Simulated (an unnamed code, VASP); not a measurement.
## Ni: VASP beside the unnamed code

```
Ni
1.0
     2.42184    0.00000    0.00000
     0.00000    3.42499    0.00000
     0.00000    0.00000   20.84370
Ni
5
Direct
  0.00000 0.00000 0.38827
  0.50000 0.50000 0.43989
  0.00000 0.00000 0.50000
  0.50000 0.50000 0.56011
  0.00000 0.00000 0.61173
```

Alike in both runs: functional LDA; k mesh 15 × 11 × 1; occupations fermi-dirac, width 0.1 eV; collinear spin.

The unnamed code relaxed the structure, and its values are those at the end. VASP's run is a single point on that final structure, the one shown.

|  | VASP | unnamed code |
| --- | --- | --- |
| version | VASP 6.6.1 | unnamed code |
| potentials or method | VASP PAW LDA potentials, release 64 (Ni), cutoff 520 eV | all-electron LAPW, scalar-relativistic |

The unnamed code gave:

```
rms of the force components (eV/Å)                            : 0.004
net moment per atom (μB)                                      : 0.66
size of the moment on the site where the two differ most (μB) : 0.63
```

Question: What did VASP give for the same quantities?

Answer: rms of the force components (eV/Å): 0.007; net moment per atom (μB): 0.63; size of the moment on the site where the two differ most (μB): 0.58.

LDA's correlation is that of Perdew and Zunger in VASP and of Perdew and Wang (1992) in the unnamed code. Site moments also hang on the region over which each program counts them. The unnamed code ran all-electron here, and VASP with PAW potentials.

Run times:

|  | VASP | unnamed code |
| --- | --- | --- |
| wall time | not given | 5.3 min |
| run on | 1 core | 3 threads |
| processor | virtual AMD Turin | Intel Xeon 6975P-C (Granite Rapids) |
| launch command | `mpirun -np 1 vasp_std > vasp.out` | `dft run input.yaml --threads 3 --pin off --max-ram 9216MiB --backend cpu --events-out ev --progress --plain --runs-dir out` |

Each run was timed once on a shared host, so it is rough. The unnamed code's time covers its whole relaxation, of 2 steps. The unnamed code was a development build. These times show the scale of the cost.
